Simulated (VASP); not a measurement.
Runs of VASP 6.6.1 on MgTlSe. The structure is that of space group P4/mmm (No. 123), or close to it. The cells are those of the table. The cell was generated, and may not be a known phase.

```csv
task,cell,k mesh,gap on the mesh (eV),pressure (GPa)
single point,"a = 4.034, b = 4.034, c = 4.254 Å, 3 atoms",4 × 4 × 4,none,36.9
single point,"a = 3.693, b = 3.693, c = 6.717 Å, 3 atoms",4 × 4 × 4,none,(a)
relaxation of cell and atoms,"relaxed from a = 3.693, b = 3.693, c = 6.717 Å, 3 atoms",6 × 6 × 4,none,0.1
single point,"a = 3.693, b = 3.693, c = 6.717 Å, 3 atoms",6 × 6 × 4,none,0.1
```

Alike in all rows: level PBE; potentials or basis VASP PAW PBE potentials, release 64 (Mg, Tl_d, Se); no spin polarisation; cutoff (eV) 600; smearing gaussian 0.1 eV.

Fill in the values left out.

(a) 0.0.

Caveats: some runs use coarse meshes; spin-orbit coupling is left out, which moves the levels of the heavy elements.

A k mesh can miss the band edges, and the runs leave out spin-orbit coupling on Se, Tl.

A gap of «none» marks levels without a gap at the run's occupations.

Wall-clock times with 3 atoms in the input: PBE single point (3 runs), 25 to 38 s each; PBE cell relaxation, 74 s. They ran on one MPI rank of Intel Xeon (Emerald Rapids) or Intel Xeon 8481C. Launch command: `mpirun -np 1 vasp_std > vasp.out`. Each time covers all that its run computed. The hosts were shared with other jobs.
